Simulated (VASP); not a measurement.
Here is a VASP 6.6.1 calculation.

Contents of INCAR:

```
SYSTEM = MnO
PREC = Accurate
ENCUT = 520
EDIFF = 1E-6
ISMEAR = 0
SIGMA = 0.1
LREAL = .FALSE.
LASPH = .TRUE.
NELM = 100
ALGO = Normal
ISIF = 2
LWAVE = .FALSE.
LCHARG = .FALSE.
GGA = PE
NBANDS = 16
```

The input KPOINTS:

```
Automatic mesh
0
G
  16 16 16
  0 0 0
```

POSCAR

```
MnO
1.0
    2.9712935166     -1.7169813801      0.0000000000
    2.9712935166      1.7169813801      0.0000000000
   -1.9846287531      0.0000000000      2.8103092467
Mn O
1 1
Direct
    0.5001990000      0.5001990000      0.5006650000
    0.7498025000      0.7498025000      0.2493360000
```

Potentials or basis: VASP PAW PBE potentials, release 64 (Mn_pv, O).

Command:

```bash
$ cat potpaw_PBE.64/Mn_pv/POTCAR potpaw_PBE.64/O/POTCAR > POTCAR
$ mpirun -np 1 vasp_std > vasp.out
```

(1) Predict the largest force.

(2) Predict the pressure.

Answers

(1) 0.014 eV/Å.

(2) -33.9 GPa.

Caveat: an odd number of electrons without spin polarisation forces a metal; a magnetic or distorted state may lie lower; the run has no spin polarisation.

Timing: the PBE single point behind this (2 atoms in its input) took 7.6 min of wall time on one MPI rank of Intel Xeon Platinum 8488C (Sapphire Rapids). The host was shared with other jobs, which can slow a run.
